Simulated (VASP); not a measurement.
# Gd (P6_3/mmc) in VASP: a series of runs

Gd is run at these levels: LDA; tasks: single point.

Program: VASP 6.6.1. These are calculated values, not measurements. Logs are shortened: lines on timing, memory, paths and dates and some standing lists are left out, and cuts for length are marked.

### Step 1. The cell of the first run

Symmetry: P6_3/mmc, No. 194, hexagonal system. The conventional cell has a = 3.484 Å, b = 3.484 Å, c = 5.587 Å, α = 90.00°, β = 90.00°, γ = 120.00°. Gd (site symmetry -6m2) has 12 Gd at 3.44 to 3.48 Å within 4.5 Å.

### Step 2. Single point, LDA, collinear spin, ferromagnetic start

The input, INCAR:

```
PREC = Accurate
ENCUT = 520
EDIFF = 1E-6
ISMEAR = 1
SIGMA = 0.01
LREAL = False
LASPH = True
NELM = 150
ALGO = Normal
ISIF = 2
LWAVE = False
LCHARG = True
ISPIN = 2
MAGMOM = 7.214 7.214
LORBIT = 11
LMAXMIX = 6
GGA = CA
LELF = True
LVHAR = True
NBANDS = 29
```

The input, KPOINTS:

```
Automatic mesh
0
Gamma
  10 10 6
```

The input, POSCAR:

```
Gd
1.0
    3.4841536640      0.0000000000      0.0000000000
   -1.7420768320      3.0173655837      0.0000000000
    0.0000000000      0.0000000000      5.5867162136
Gd
2
Direct
    0.3333333333      0.6666666667      0.2500000000
    0.6666666667      0.3333333333      0.7500000000
```

Potentials or basis: VASP PAW PBE potentials, release 64 (Gd).

The run is started by

```console
$ cat potpaw_PBE.64/Gd/POTCAR > POTCAR
$ mpirun -np 1 vasp_std > vasp.out
```

OUTCAR:

```text
PREC = Accurate
   ENCUT = 520
   EDIFF = 1E-6
   ISMEAR = 1
   LREAL = False
   LASPH = True
   NELM = 150
   ISIF = 2
   ISPIN = 2
   LORBIT = 11
   GGA = CA

 ion  position               nearest neighbor table
   1  0.333  0.667  0.250-   2 3.44   2 3.44   2 3.44   2 3.44   2 3.44   2 3.44
   2  0.667  0.333  0.750-   1 3.44   1 3.44   1 3.44   1 3.44   1 3.44   1 3.44

  LATTYP: Found a hexagonal cell.
 ALAT       =     3.4841536640
 C/A-ratio  =     1.6034643567

  Lattice vectors:

 A1 = (   3.4841536640,   0.0000000000,   0.0000000000)
 A2 = (  -1.7420768320,   3.0173655837,   0.0000000000)
 A3 = (   0.0000000000,   0.0000000000,   5.5867162136)

Analysis of symmetry for initial positions (statically):
=====================================================================
 Subroutine PRICEL returns:
 Original cell was already a primitive cell.

 Routine SETGRP: Setting up the symmetry group for a
 hexagonal supercell.

 Subroutine GETGRP returns: Found 24 space group operations
 (whereof 12 operations were pure point group operations)
 out of a pool of 24 trial point group operations.

The static configuration has the point symmetry D_3d.
 The point group associated with its full space group is D_6h.

Analysis of symmetry for dynamics (positions and initial velocities):
=====================================================================
 Subroutine PRICEL returns:
 Original cell was already a primitive cell.

 Routine SETGRP: Setting up the symmetry group for a
 hexagonal supercell.

 Subroutine GETGRP returns: Found 24 space group operations
 (whereof 12 operations were pure point group operations)
 out of a pool of 24 trial point group operations.

The dynamic configuration has the point symmetry D_3d.
 The point group associated with its full space group is D_6h.

Analysis of structural, dynamic, and magnetic symmetry:
=====================================================================
 Subroutine PRICEL returns:
 Original cell was already a primitive cell.

 Routine SETGRP: Setting up the symmetry group for a
 hexagonal supercell.

 Subroutine GETGRP returns: Found 24 space group operations
 (whereof 12 operations were pure point group operations)
 out of a pool of 24 trial point group operations.

The overall configuration has the point symmetry D_3d.
 The point group associated with its full space group is D_6h.

 Subroutine INISYM returns: Found 24 space group operations
 (whereof 12 operations are pure point group operations),
 and found     1 'primitive' translations

----------------------------------------------------------------------------------------

                                     Primitive cell

  volume of cell :      58.7330

  direct lattice vectors                    reciprocal lattice vectors
     3.484153664  0.000000000  0.000000000     0.287013748  0.165707464  0.000000000
    -1.742076832  3.017365584  0.000000000     0.000000000  0.331414929  0.000000000
     0.000000000  0.000000000  5.586716214     0.000000000  0.000000000  0.178996026

  length of vectors
     3.484153664  3.484153664  5.586716214     0.331414929  0.331414929  0.178996026

  position of ions in fractional coordinates (direct lattice)
     0.333333333  0.666666667  0.250000000
     0.666666667  0.333333333  0.750000000

  ion indices of the primitive-cell ions
   primitive index   ion index
                 1           1
                 2           2

----------------------------------------------------------------------------------------

 KPOINTS: Automatic mesh

Automatic generation of k-mesh.
 Grid dimensions read from file:
 generate k-points for:   10   10    6

 Generating k-lattice:

  Cartesian coordinates                     Fractional coordinates (reciprocal lattice)
     0.028701375  0.016570746  0.000000000     0.100000000  0.000000000  0.000000000
     0.000000000  0.033141493  0.000000000     0.000000000  0.100000000  0.000000000
     0.000000000  0.000000000  0.029832671     0.000000000  0.000000000  0.166666667

  Length of vectors
     0.033141493  0.033141493  0.029832671

  Shift w.r.t. Gamma in fractional coordinates (k-lattice)
     0.000000000  0.000000000  0.000000000

 Subroutine IBZKPT returns following result:
 ===========================================

 Found     56 irreducible k-points:

 Following reciprocal coordinates:
            Coordinates               Weight
  0.000000  0.000000  0.000000      1.000000
  0.100000  0.000000  0.000000      6.000000
  0.200000  0.000000  0.000000      6.000000
  0.300000  0.000000  0.000000      6.000000
  0.400000  0.000000  0.000000      6.000000
  0.500000  0.000000  0.000000      3.000000
[... 16 lines left out ...]
  0.300000  0.100000  0.166667     24.000000
  0.400000  0.100000  0.166667     24.000000
 [... further k-points ...]
   k-points           NKPTS =     56   k-points in BZ     NKDIM =     56   number of bands    NBANDS=     29
   number of dos      NEDOS =    301   number of ions     NIONS =      2
   total plane-waves  NPLWV =  32928
   dimension x,y,z NGX =    28 NGY =   28 NGZ =   42
   dimension x,y,z NGXF=    56 NGYF=   56 NGZF=   84
   ions per type =               2
   NGX,Y,Z   is equivalent  to a cutoff of  13.36, 13.36, 12.50 a.u.
   NGXF,Y,Z  is equivalent  to a cutoff of  26.72, 26.72, 25.00 a.u.
 SYSTEM =  unknown system
   PREC   = accura    normal or accurate (medium, high low for compatibility)
   ISTART =      0    job   : 0-new  1-cont  2-samecut
   ICHARG =      2    charge: 1-file 2-atom 10-const
   ISPIN  =      2    spin polarized calculation?
   LNONCOLLINEAR =      F non collinear calculations
   LSORBIT =      F    spin-orbit coupling
   LASPH  =      T    aspherical Exc in radial PAW
   ENCUT  =  520.0 eV  38.22 Ry    6.18 a.u.   6.48  6.48 10.39*2*pi/ulx,y,z
   NELM   =    150;   NELMIN=  2; NELMDL= -5     # of ELM steps
   EDIFF  = 0.1E-05   stopping-criterion for ELM
   LREAL  =      F    real-space projection
   EDIFFG = 0.1E-04   stopping-criterion for IOM
   NSW    =      0    number of steps for IOM
   IBRION =     -1    ionic relax: 0-MD 1-quasi-New 2-CG
   NFREE  =      0    steps in history (QN), initial steepest desc. (CG)
   ISIF   =      2    stress and relaxation
   ISYM   =      2    0-nonsym 1-usesym 2-fastsym
   POTIM  = 0.5000    time-step for ionic-motion
   TEBEG  =    0.0;   TEEND  =   0.0 temperature during run
   PSTRESS=    0.0 pullay stress
   NELECT =      36.0000    total number of electrons
   NUPDOWN=      -1.0000    fix difference up-down
   EMIN   =  10.00;   EMAX   =-10.00  energy-range for DOS
   EFERMI =   0.00;   METHOD = LEGACY
   ISMEAR =     1;   SIGMA  =   0.01  broadening in eV -4-tet -1-fermi 0-gaus
   EFERMI_NEDOS =   21; number of points for ismear=-14 and -15
   IALGO  =     38    algorithm
   IMIX   =      4    mixing-type and parameters
     AMIX     =   0.40;   BMIX     =  1.00
     AMIX_MAG =   1.60;   BMIX_MAG =  1.00
  volume/ion in A,a.u.               =      29.37       198.17
  Fermi-wavevector in a.u.,A,eV,Ry     =   1.390641  2.627931 26.312070  1.933883
  Thomas-Fermi vector in A             =   2.514557
   LORBIT       =     11    0 simple, 1 ext, 2 COOP (PROOUT), +10 PAW based schemes
   GGA     = CA    functional components
   LHFCALC =     F    Hartree Fock is set to
   AEXX    =    0.0000 exact exchange contribution
   IVDW    =     0    specifies the selected vdW correction
   LEPSILON=     F    determine dielectric tensor
   LRPA    =     F    only Hartree local field effects (RPA)
 spin polarized calculation
 Methfessel and Paxton  Order N= 1 SIGMA  =   0.01
  energy-cutoff  :      520.00
  volume of cell :       58.73
 maximum number of plane-waves:      1605
 NGX is ok and might be reduce to    28

 number of electron      35.9999989 magnetization      14.7220008

 Free energy of the ion-electron system (eV)
  ---------------------------------------------------
  ext. energy  EPLUGINS =         0.00000000
  ---------------------------------------------------
  free energy    TOTEN  =       -23.33517616 eV

  energy without entropy =      -23.33520657  energy(sigma->0) =      -23.33518630

 E-fermi :   3.2151     XC(G=0): -10.7991

 val. band max:        3.2071449814   @ k =   0.4000   0.2000   0.0000
 cond. band min:       3.2185350486   @ k =   0.1000   0.1000   0.3333
 fundamental gap:      0.0113900672
 Fermi energy:         3.2151143092

 spin component 1

 k-point     1 :       0.0000    0.0000    0.0000
  band No.  band energies     occupation
      1     -41.3826      1.00000
      2     -41.2654      1.00000
      3     -19.5124      1.00000
      4     -18.6095      1.00000
      5     -18.6095      1.00000
      6     -18.4602      1.00000
[... 21 lines left out ...]
     28       4.9929      0.00000
     29       5.4387      0.00000
[... 705 lines left out ...]
 k-point    24 :       0.4000    0.1000    0.1667
  band No.  band energies     occupation
      1     -41.2737      1.00000
      2     -41.2402      1.00000
      3     -19.3844      1.00000
      4     -19.2258      1.00000
      5     -18.9801      1.00000
      6     -18.8466      1.00000
[... 21 lines left out ...]
     28       4.9573      0.00000
     29       5.3011      0.00000

 [... further k-points ...]

 spin component 2

 k-point     1 :       0.0000    0.0000    0.0000
  band No.  band energies     occupation
      1     -38.4966      1.00000
      2     -38.3525      1.00000
      3     -17.4850      1.00000
      4     -16.3986      1.00000
      5     -16.3986      1.00000
      6     -16.2239      1.00000
[... 21 lines left out ...]
     28       5.9544      0.00000
     29       6.4852      0.00000
[... 705 lines left out ...]
 k-point    24 :       0.4000    0.1000    0.1667
  band No.  band energies     occupation
      1     -38.3624      1.00000
      2     -38.3213      1.00000
      3     -17.3322      1.00000
      4     -17.1403      1.00000
      5     -16.8479      1.00000
      6     -16.6841      1.00000
[... 21 lines left out ...]
     28       5.9994      0.00000
     29       6.3084      0.00000

 [... further k-points ...]
[... 5 lines left out ...]
  --------------------------------------------------------------------------------------
  -------------------------------------------------------------------------------------
  Total       -0.0035535     -0.0035535      0.0756631      0.0000000     -0.0000000     -0.0000000
  in kB       -0.0969359     -0.0969359      2.0640140      0.0000000     -0.0000000     -0.0000000
  external PRESSURE =       0.6233807 kB  Pullay stress =       0.0000000 kB

 VOLUME and BASIS-vectors are now :
 -----------------------------------------------------------------------------
  energy-cutoff  :      520.00
  volume of cell :       58.73
      direct lattice vectors                 reciprocal lattice vectors
     3.484153664  0.000000000  0.000000000     0.287013748  0.165707464  0.000000000
    -1.742076832  3.017365584  0.000000000     0.000000000  0.331414929  0.000000000
     0.000000000  0.000000000  5.586716214     0.000000000  0.000000000  0.178996026

 POSITION                                       TOTAL-FORCE (eV/Angst)
 -----------------------------------------------------------------------------------
     -0.00000      2.01158      1.39668         0.000000      0.000000      0.000000
      1.74208      1.00579      4.19004        -0.000000     -0.000000      0.000000
 -----------------------------------------------------------------------------------
    total drift:                                0.000000     -0.000000      0.000000

  FREE ENERGIE OF THE ION-ELECTRON SYSTEM (eV)
  ---------------------------------------------------
  free  energy   TOTEN  =       -23.3351761621 eV

  energy  without entropy=      -23.3352065737  energy(sigma->0) =      -23.33518630

 total charge

# of ion       s       p       d       f       tot
--------------------------------------------------
    1        2.080   5.521   0.639   7.011  15.251
    2        2.080   5.521   0.639   7.011  15.251
--------------------------------------------------
tot          4.159  11.043   1.278  14.021  30.501

 magnetization (x)

# of ion       s       p       d       f       tot
--------------------------------------------------
    1        0.006  -0.035   0.172   6.767   6.910
    2        0.006  -0.035   0.172   6.767   6.910
--------------------------------------------------
tot          0.013  -0.070   0.344  13.533  13.821
```

Run time: 10 min. Hardware: 1 thread of Intel Xeon 6975P-C (Granite Rapids), shared host; peak memory 0.28 GiB.

Results:

```
Free energy                                           : -23.3352 eV
Pressure                                              : 0.1 GPa
Net moment                                            : 14.72 μB per cell
Site moments                                          : Gd +6.91 μB
Valence electrons inside the program's atomic spheres : Gd 15.25
```

Levels at points of the mesh, in eV from the Fermi level:
Spin up:
```csv
k point,band 21,band 22,band 23,band 24,band 25,band 26,band 27,band 28,band 29
"(0.00, 0.00, 0.00)",-4.21,-4.17,-4.17,-2.51,1.50,1.50,1.64,1.78,2.22
"(0.50, 0.00, 0.00)",-4.20,-4.18,-1.99,-1.92,-1.41,0.50,1.23,1.44,2.10
"(0.00, 0.00, 0.50)",-4.17,-4.17,-3.39,-3.39,0.71,0.71,1.42,1.42,1.42
"(0.50, 0.00, 0.50)",-4.21,-4.21,-2.25,-2.25,-0.41,-0.41,2.22,2.22,2.97
```
Spin down:
```csv
k point,band 8,band 9,band 10,band 11,band 12,band 13
"(0.00, 0.00, 0.00)",-19.41,-4.33,-1.77,0.28,0.34,0.40
"(0.50, 0.00, 0.00)",-19.58,-1.23,-1.22,-0.79,0.33,0.42
"(0.00, 0.00, 0.50)",-19.53,-2.63,-2.63,0.18,0.18,0.44
"(0.50, 0.00, 0.50)",-19.74,-1.58,-1.58,0.04,0.04,0.46
```

Caveat: the PAW data sets were made with another functional, which shifts forces and pressure a little; spin-orbit coupling is left out, which moves the levels of the heavy elements; semilocal functionals describe open f shells poorly, which spoils levels, moments and volumes.

### Step 3. Single point, LDA, collinear spin, ferromagnetic start

The input, INCAR:

```
SYSTEM = Gd
ALGO = Normal
EDIFF = 1E-6
ENCUT = 520
GGA = CA
ISIF = 2
ISMEAR = 1
ISPIN = 2
LASPH = .True.
LCHARG = .False.
LMAXMIX = 6
LORBIT = 11
LREAL = .False.
LWAVE = .False.
MAGMOM = 7.214 7.214
NBANDS = 29
NELM = 150
PREC = Accurate
SIGMA = 0.03
```

The input, KPOINTS:

```
k-points
0
Gamma
  10 10 6
  0 0 0
```

POSCAR is that of step 2.

Potentials or basis: VASP PAW PBE potentials, release 64 (Gd).

The run is started by

```console
$ cat potpaw_PBE.64/Gd/POTCAR > POTCAR
$ mpirun -np 1 vasp_std > vasp.out
```

It took 11 min on 1 thread of Intel Xeon 6975P-C (Granite Rapids), shared host; peak memory 0.28 GiB.

The run converged. Its results:

| Property | Result |
| --- | --- |
| Free energy | -23.3352 eV |
| Pressure | -0.4 GPa |
| Net moment | 14.67 μB per cell |
| Site moments | Gd +6.90 μB |
| Valence electrons inside the program's atomic spheres | Gd 15.25 |

Stress tensor (GPa, compression positive):
```
-0.50  0.00  0.00
 0.00 -0.50  0.00
 0.00  0.00 -0.26
```

Levels at points of the mesh, in eV from the Fermi level:
Spin up:
| k point | band 22 | band 23 | band 24 | band 25 | band 26 | band 27 | band 28 | band 29 |
| --- | --- | --- | --- | --- | --- | --- | --- | --- |
| (0.00, 0.00, 0.00) | -4.16 | -4.15 | -2.51 | 1.51 | 1.51 | 1.65 | 1.78 | 2.23 |
| (0.50, 0.00, 0.00) | -4.16 | -1.99 | -1.92 | -1.41 | 0.51 | 1.23 | 1.45 | 2.10 |
| (0.00, 0.00, 0.50) | -4.15 | -3.39 | -3.39 | 0.71 | 0.71 | 1.42 | 1.42 | 1.42 |
| (0.50, 0.00, 0.50) | -4.19 | -2.25 | -2.25 | -0.41 | -0.41 | 2.22 | 2.22 | 2.97 |
Spin down:
```
           k point  band 8  band 9  band 10  band 11  band 12  band 13
(0.00, 0.00, 0.00)  -19.41   -4.34    -1.78     0.29     0.35     0.41
(0.50, 0.00, 0.00)  -19.58   -1.24    -1.23    -0.80     0.34     0.43
(0.00, 0.00, 0.50)  -19.53   -2.64    -2.64     0.18     0.18     0.45
(0.50, 0.00, 0.50)  -19.74   -1.59    -1.59     0.03     0.03     0.47
```

Caveat: the PAW data sets were made with another functional, which shifts forces and pressure a little; spin-orbit coupling is left out, which moves the levels of the heavy elements; semilocal functionals describe open f shells poorly, which spoils levels, moments and volumes. The state reached can hang on the start; a lower one may exist.

### Step 4. Single point, LDA, collinear spin, ferromagnetic start

The input, INCAR:

```
SYSTEM = Gd
PREC = Accurate
ENCUT = 520
EDIFF = 1E-6
ISMEAR = 1
SIGMA = 0.1
LREAL = .FALSE.
LASPH = .TRUE.
NELM = 150
ALGO = Normal
ISIF = 2
LWAVE = .FALSE.
LCHARG = .FALSE.
ISPIN = 2
MAGMOM = 7.214 7.214
LORBIT = 11
LMAXMIX = 6
GGA = CA
NBANDS = 29
```

The input, KPOINTS:

```
regular mesh
0
G
  10 10 6
  0 0 0
```

POSCAR is that of step 3.

The run is started by

```console
$ cat potpaw_PBE.64/Gd/POTCAR > POTCAR
$ mpirun -np 1 vasp_std > vasp.out
```

Run time: 10 min. Hardware: 1 thread of Intel Xeon 6975P-C (Granite Rapids), shared host; peak memory 0.28 GiB.

Results (log left out):

- Free energy: -23.3353 eV
- Pressure: -0.1 GPa
- Net moment: 14.68 μB per cell
- Site moments: Gd +6.90 μB
- Valence electrons inside the program's atomic spheres: Gd 15.25

Stress tensor (GPa, compression positive):
```
-0.12  0.00  0.00
 0.00 -0.12  0.00
 0.00  0.00  0.04
```

Levels at points of the mesh, in eV from the Fermi level:
Spin up:
| k point | band 23 | band 24 | band 25 | band 26 | band 27 | band 28 |
| --- | --- | --- | --- | --- | --- | --- |
| (0.00, 0.00, 0.00) | -4.15 | -2.50 | 1.51 | 1.51 | 1.65 | 1.78 |
| (0.50, 0.00, 0.00) | -1.99 | -1.92 | -1.41 | 0.51 | 1.23 | 1.45 |
| (0.00, 0.00, 0.50) | -3.38 | -3.38 | 0.71 | 0.71 | 1.42 | 1.42 |
| (0.50, 0.00, 0.50) | -2.25 | -2.25 | -0.41 | -0.41 | 2.22 | 2.22 |
Spin down:
```tsv
k point	band 6	band 7	band 8	band 9	band 10	band 11	band 12	band 13	band 14	band 15
(0.00, 0.00, 0.00)	-19.44	-19.44	-19.40	-4.34	-1.78	0.29	0.35	0.41	0.50	0.50
(0.50, 0.00, 0.00)	-19.89	-19.72	-19.58	-1.24	-1.22	-0.80	0.34	0.43	0.50	0.52
(0.00, 0.00, 0.50)	-19.53	-19.53	-19.53	-2.64	-2.64	0.18	0.18	0.45	0.45	0.48
(0.50, 0.00, 0.50)	-19.74	-19.73	-19.73	-1.59	-1.59	0.04	0.04	0.47	0.47	0.51
```

Caveat: the PAW data sets were made with another functional, which shifts forces and pressure a little; spin-orbit coupling is left out, which moves the levels of the heavy elements; semilocal functionals describe open f shells poorly, which spoils levels, moments and volumes. The state reached can hang on the start; a lower one may exist.

### Step 5. The runs side by side

| smearing | gap on the mesh (eV) | pressure (GPa) | moment (μB) |
| --- | --- | --- | --- |
| methfessel-paxton 0.01 eV | none | 0.1 | 14.72 |
| methfessel-paxton 0.03 eV | none | -0.4 | 14.67 |
| methfessel-paxton 0.1 eV | none | -0.1 | 14.68 |

Alike in all rows: task single point; level LDA; potentials or basis VASP PAW PBE potentials, release 64 (Gd); spin collinear, ferromagnetic start; cell as given; k mesh 10 × 10 × 6; cutoff (eV) 520.

Caveats: the PAW data sets were made with another functional, which shifts forces and pressure a little; spin-orbit coupling is left out, which moves the levels of the heavy elements; semilocal functionals describe open f shells poorly, which spoils levels, moments and volumes.

Absolute energies hang on the potentials; compare differences alone.
